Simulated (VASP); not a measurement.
# CO2 (P3_121) in VASP: relaxation of cell and atoms with PBE

Aim: the relaxation of cell and atoms of CO2 with PBE.

Everything below comes from runs of VASP 6.6.1. Logs are shortened: lines on timing, memory, paths and dates and some standing lists are left out, and cuts for length are marked.

### 1 The cell of the first run

It takes space group P3_121 (No. 152, trigonal). The conventional cell has a = 5.031 Å, b = 5.031 Å, c = 5.535 Å, α = 90.00°, β = 90.00°, γ = 120.00°. C (site symmetry 2) has 4 O at 1.65 Å within 2.2 Å. O (site symmetry 1) has 2 C at 1.65 Å within 2.2 Å.

### 2 Relaxation of cell and atoms, PBE

File INCAR:

```
PREC = Accurate ; ENCUT = 600
EDIFF = 1E-6 ; ISMEAR = 0
SIGMA = 0.1 ; LREAL = F
LASPH = T ; NELM = 80
ALGO = Normal ; ISIF = 3
LWAVE = F ; LCHARG = F
GGA = PE ; IBRION = 2
NSW = 90 ; EDIFFG = -0.04
```

File KPOINTS:

```
regular mesh
0
Gamma
  6 6 4
```

File POSCAR:

```
CO2
1.0
    5.0310955529      0.0000000000      0.0000000000
   -2.5155477764      4.3570565576      0.0000000000
    0.0000000000      0.0000000000      5.5349233044
C O
3 6
Direct
    0.4650000000      0.0000000000      0.3333333333
    0.0000000000      0.4650000000      0.6666666667
    0.5350000000      0.5350000000      0.0000000000
    0.4150000000      0.2720000000      0.2130000000
    0.7280000000      0.1430000000      0.5463333333
    0.8570000000      0.5850000000      0.8796666667
    0.2720000000      0.4150000000      0.7870000000
    0.1430000000      0.7280000000      0.4536666667
    0.5850000000      0.8570000000      0.1203333333
```

Potentials or basis: VASP PAW PBE potentials, release 64 (C, O).

Command:

```
cat potpaw_PBE.64/C/POTCAR potpaw_PBE.64/O/POTCAR > POTCAR
mpirun -np 1 vasp_std > vasp.out
```

OUTCAR:

```text
PREC = Accurate
   ENCUT = 600
   EDIFF = 1E-6
   ISMEAR = 0
   LREAL = F
   LASPH = T
   NELM = 80
   ISIF = 3
   GGA = PE
   IBRION = 2
   NSW = 90
   EDIFFG = -0.04

 ion  position               nearest neighbor table
   1  0.465  0.000  0.333-   9 1.65   5 1.65   4 1.65   8 1.65
   2  0.000  0.465  0.667-   8 1.65   6 1.65   7 1.65   5 1.65
   3  0.535  0.535  0.000-   4 1.65   7 1.65   9 1.65   6 1.65
   4  0.415  0.272  0.213-   3 1.65   1 1.65
   5  0.728  0.143  0.546-   1 1.65   2 1.65
   6  0.857  0.585  0.880-   2 1.65   3 1.65
   7  0.272  0.415  0.787-   3 1.65   2 1.65
   8  0.143  0.728  0.454-   2 1.65   1 1.65
   9  0.585  0.857  0.120-   1 1.65   3 1.65

  LATTYP: Found a hexagonal cell.
 ALAT       =     5.0310955529
 C/A-ratio  =     1.1001427515

  Lattice vectors:

 A1 = (   5.0310955529,   0.0000000000,   0.0000000000)
 A2 = (  -2.5155477764,   4.3570565576,   0.0000000000)
 A3 = (   0.0000000000,   0.0000000000,   5.5349233044)

Analysis of symmetry for initial positions (statically):
=====================================================================
 Subroutine PRICEL returns:
 Original cell was already a primitive cell.

 Routine SETGRP: Setting up the symmetry group for a
 hexagonal supercell.

 Subroutine GETGRP returns: Found  6 space group operations
 (whereof  2 operations were pure point group operations)
 out of a pool of 24 trial point group operations.

The static configuration has the point symmetry C_2 .
 The point group associated with its full space group is D_3 .

Analysis of symmetry for dynamics (positions and initial velocities):
=====================================================================
 Subroutine PRICEL returns:
 Original cell was already a primitive cell.

 Routine SETGRP: Setting up the symmetry group for a
 hexagonal supercell.

 Subroutine GETGRP returns: Found  6 space group operations
 (whereof  2 operations were pure point group operations)
 out of a pool of 24 trial point group operations.

The dynamic configuration has the point symmetry C_2 .
 The point group associated with its full space group is D_3 .

 Subroutine INISYM returns: Found  6 space group operations
 (whereof  2 operations are pure point group operations),
 and found     1 'primitive' translations

----------------------------------------------------------------------------------------

                                     Primitive cell

  volume of cell :     121.3298

  direct lattice vectors                    reciprocal lattice vectors
     5.031095553  0.000000000  0.000000000     0.198763866  0.114756371  0.000000000
    -2.515547776  4.357056558  0.000000000     0.000000000  0.229512743  0.000000000
     0.000000000  0.000000000  5.534923304     0.000000000  0.000000000  0.180670977

  length of vectors
     5.031095553  5.031095553  5.534923304     0.229512743  0.229512743  0.180670977

  position of ions in fractional coordinates (direct lattice)
     0.465000000  0.000000000  0.333333333
     0.000000000  0.465000000  0.666666667
     0.535000000  0.535000000  0.000000000
     0.415000000  0.272000000  0.213000000
     0.728000000  0.143000000  0.546333333
     0.857000000  0.585000000  0.879666667
     0.272000000  0.415000000  0.787000000
     0.143000000  0.728000000  0.453666667
     0.585000000  0.857000000  0.120333333

  ion indices of the primitive-cell ions
   primitive index   ion index
                 1           1
                 2           2
                 3           3
                 4           4
                 5           5
                 6           6
                 7           7
                 8           8
                 9           9

----------------------------------------------------------------------------------------

 KPOINTS: regular mesh

Automatic generation of k-mesh.
 Grid dimensions read from file:
 generate k-points for:    6    6    4

 Generating k-lattice:

  Cartesian coordinates                     Fractional coordinates (reciprocal lattice)
     0.033127311  0.019126062  0.000000000     0.166666667  0.000000000  0.000000000
     0.000000000  0.038252124  0.000000000     0.000000000  0.166666667  0.000000000
     0.000000000  0.000000000  0.045167744     0.000000000  0.000000000  0.250000000

  Length of vectors
     0.038252124  0.038252124  0.045167744

  Shift w.r.t. Gamma in fractional coordinates (k-lattice)
     0.000000000  0.000000000  0.000000000

 Subroutine IBZKPT returns following result:
 ===========================================

 Found     24 irreducible k-points:

 Following reciprocal coordinates:
            Coordinates               Weight
  0.000000  0.000000  0.000000      1.000000
  0.166667 -0.000000  0.000000      6.000000
  0.333333 -0.000000  0.000000      6.000000
  0.500000  0.000000  0.000000      3.000000
  0.166667  0.166667  0.000000      6.000000
  0.333333  0.166667  0.000000     12.000000
[... 16 lines left out ...]
  0.333333  0.166667  0.500000     12.000000
  0.333333  0.333333  0.500000      2.000000
   k-points           NKPTS =     24   k-points in BZ     NKDIM =     24   number of bands    NBANDS=     29
   number of dos      NEDOS =    301   number of ions     NIONS =      9
   total plane-waves  NPLWV =  76800
   dimension x,y,z NGX =    40 NGY =   40 NGZ =   48
   dimension x,y,z NGXF=    80 NGYF=   80 NGZF=   96
   ions per type =               3   6
   NGX,Y,Z   is equivalent  to a cutoff of  13.22, 13.22, 14.42 a.u.
   NGXF,Y,Z  is equivalent  to a cutoff of  26.43, 26.43, 28.83 a.u.
 SYSTEM =  unknown system
   PREC   = accura    normal or accurate (medium, high low for compatibility)
   ISTART =      0    job   : 0-new  1-cont  2-samecut
   ICHARG =      2    charge: 1-file 2-atom 10-const
   ISPIN  =      1    spin polarized calculation?
   LNONCOLLINEAR =      F non collinear calculations
   LSORBIT =      F    spin-orbit coupling
   LASPH  =      T    aspherical Exc in radial PAW
   ENCUT  =  600.0 eV  44.10 Ry    6.64 a.u.  10.05 10.05 11.05*2*pi/ulx,y,z
   NELM   =     80;   NELMIN=  2; NELMDL= -5     # of ELM steps
   EDIFF  = 0.1E-05   stopping-criterion for ELM
   LREAL  =      F    real-space projection
   EDIFFG = -.4E-01   stopping-criterion for IOM
   NSW    =     90    number of steps for IOM
   IBRION =      2    ionic relax: 0-MD 1-quasi-New 2-CG
   NFREE  =      1    steps in history (QN), initial steepest desc. (CG)
   ISIF   =      3    stress and relaxation
   ISYM   =      2    0-nonsym 1-usesym 2-fastsym
   POTIM  = 0.5000    time-step for ionic-motion
   TEBEG  =    0.0;   TEEND  =   0.0 temperature during run
   PSTRESS=    0.0 pullay stress
   NELECT =      48.0000    total number of electrons
   NUPDOWN=      -1.0000    fix difference up-down
   EMIN   =  10.00;   EMAX   =-10.00  energy-range for DOS
   EFERMI =   0.00;   METHOD = LEGACY
   ISMEAR =     0;   SIGMA  =   0.10  broadening in eV -4-tet -1-fermi 0-gaus
   EFERMI_NEDOS =   21; number of points for ismear=-14 and -15
   IALGO  =     38    algorithm
   IMIX   =      4    mixing-type and parameters
     AMIX     =   0.40;   BMIX     =  1.00
     AMIX_MAG =   1.60;   BMIX_MAG =  1.00
  volume/ion in A,a.u.               =      13.48        90.97
  Fermi-wavevector in a.u.,A,eV,Ry     =   1.201802  2.271076 19.651264  1.444327
  Thomas-Fermi vector in A             =   2.337600
   LORBIT       =      0    0 simple, 1 ext, 2 COOP (PROOUT), +10 PAW based schemes
   GGA     = PE    functional components
   LHFCALC =     F    Hartree Fock is set to
   AEXX    =    0.0000 exact exchange contribution
   IVDW    =     0    specifies the selected vdW correction
   LEPSILON=     F    determine dielectric tensor
   LRPA    =     F    only Hartree local field effects (RPA)
 conjugate gradient relaxation of ions
 non-spin polarized calculation
 Gauss-broadening in eV      SIGMA  =   0.10
  energy-cutoff  :      600.00
  volume of cell :      121.33
 maximum number of plane-waves:      4074
   NGX = 21   NGY = 21   NGZ = 23

--------------------------------------- Ionic step        1  -------------------------------------------

 number of electron      48.0000000 magnetization

 Free energy of the ion-electron system (eV)
  ---------------------------------------------------
  ext. energy  EPLUGINS =         0.00000000
  ---------------------------------------------------
  free energy    TOTEN  =       -52.78022870 eV

  energy without entropy =      -52.78022870  energy(sigma->0) =      -52.78022870

 E-fermi :  -1.4943     XC(G=0):  -8.4706

 val. band max:       -1.9331005349   @ k =   0.3333   0.3333   0.0000
 cond. band min:      -0.8936837105   @ k =   0.0000   0.0000   0.0000
 fundamental gap:      1.0394168244
 Fermi energy:        -1.4942563144

 k-point     1 :       0.0000    0.0000    0.0000
  band No.  band energies     occupation
      1     -21.4992      2.00000
      2     -19.8591      2.00000
      3     -19.8591      2.00000
      4     -18.9500      2.00000
      5     -18.9228      2.00000
      6     -18.9228      2.00000
[... 879 lines left out ...]
  FREE ENERGIE OF THE ION-ELECTRON SYSTEM (eV)
  ---------------------------------------------------
  free  energy   TOTEN  =       -62.8180415148 eV

  energy  without entropy=      -62.8180415148  energy(sigma->0) =      -62.81804151

[... ionic steps 4 to 10 ...]

--------------------------------------- Ionic step       11  -------------------------------------------

 number of electron      47.9999999 magnetization

------------------------ aborting loop because EDIFF is reached ----------------------------------------

  FORCE on cell =-STRESS in cart. coord.  units (eV):
  Direction    XX          YY          ZZ          XY          YZ          ZX
  --------------------------------------------------------------------------------------
  -------------------------------------------------------------------------------------
  Total        0.0901023      0.0901023     -0.2301879      0.0000000      0.0000000     -0.0000000
  in kB        2.1743651      2.1743651     -5.5549351      0.0000000      0.0000000     -0.0000000
  external PRESSURE =      -0.4020683 kB  Pullay stress =       0.0000000 kB
[... 71 lines left out ...]
  energy  without entropy=      -63.8629940117  energy(sigma->0) =      -63.86299401

--------------------------------------- Ionic step       13  -------------------------------------------

 number of electron      47.9999998 magnetization

 Free energy of the ion-electron system (eV)
  ---------------------------------------------------
  ext. energy  EPLUGINS =         0.00000000
  ---------------------------------------------------
  free energy    TOTEN  =       -63.86463085 eV

  energy without entropy =      -63.86463085  energy(sigma->0) =      -63.86463085

 E-fermi :   3.8104     XC(G=0): -11.5085

 val. band max:        3.3245940626   @ k =   0.5000   0.0000   0.5000
 cond. band min:       9.4306753105   @ k =   0.0000   0.0000   0.5000
 fundamental gap:      6.1060812478
 Fermi energy:         3.8103645420

 k-point     1 :       0.0000    0.0000    0.0000
  band No.  band energies     occupation
      1     -20.9615      2.00000
      2     -17.8274      2.00000
      3     -17.8274      2.00000
      4     -15.8246      2.00000
      5     -15.8246      2.00000
      6     -15.4802      2.00000
[... 793 lines left out ...]
  FREE ENERGIE OF THE ION-ELECTRON SYSTEM (eV)
  ---------------------------------------------------
  free  energy   TOTEN  =       -63.8646308501 eV

  energy  without entropy=      -63.8646308501  energy(sigma->0) =      -63.86463085

 reached required accuracy - stopping structural energy minimisation
```

Run time: 5.2 min. Hardware: 1 thread of Intel Xeon 6975P-C (Granite Rapids), shared host; peak memory 0.3 GiB.

What came out:

* Free energy: -63.8646 eV
* Relaxed volume: 7.38 Å³/atom
* Relaxed cell: a = 4.072 Å, b = 4.072 Å, c = 4.627 Å, α = 90.00°, β = 90.00°, γ = 120.00°
* Space group after relaxing (to 0.1 Å): P3_121 (No. 152)
* Energy gained by relaxing: 1231.6 meV/atom
* Ionic steps: 13
* Pressure after relaxing: 0.2 GPa
* Largest force after relaxing: 0.031 eV/Å
* Band gap on the k mesh: 6.11 eV (least direct gap 6.25 eV)

Forces in eV/Å, atoms in the order of the input:
```
C    0.021  0.000  0.000
C   -0.010  0.018  0.000
C   -0.010 -0.018  0.000
O    0.022  0.002  0.022
O   -0.013  0.018  0.022
O   -0.009 -0.020  0.022
O   -0.009  0.020 -0.022
O    0.022 -0.002 -0.022
O   -0.013 -0.018 -0.022
```

The path:
```tsv
step	energy change (eV)	largest force (eV/Å)	pressure (GPa)	volume (Å³)
1	0.0000	1.1239	-38.72	121.33
2	-10.0328	2.1843	2.01	72.63
3	-10.0378	2.0890	-0.47	73.30
4	-10.7873	0.8452	-0.08	69.90
5	-10.7941	0.8777	0.02	69.56
6	-10.8950	0.7213	-1.73	68.94
7	-10.9026	0.6897	-1.48	69.07
8	-11.0142	0.3180	-1.19	68.07
9	-11.0449	0.3660	-0.38	67.23
10	-11.0789	0.1778	-0.17	66.66
11	-11.0828	0.0844	-0.04	66.39
12	-11.0828	0.0904	-0.03	66.41
13	-11.0844	0.0313	0.23	66.43
```

Final structure:
```
CELL_PARAMETERS angstrom
4.07159 0.00000 0.00000
-2.03580 3.52610 0.00000
0.00000 0.00000 4.62693
ATOMIC_POSITIONS crystal
C 0.46448 0.00000 0.33333
C 0.00000 0.46448 0.66667
C 0.53552 0.53552 0.00000
O 0.39247 0.28421 0.23590
O 0.71579 0.10825 0.56923
O 0.89175 0.60753 0.90257
O 0.28421 0.39247 0.76410
O 0.10825 0.71579 0.43077
O 0.60753 0.89175 0.09743
```

Caveat: the volume moved by over 15 % at a fixed basis, so the end points are rough.
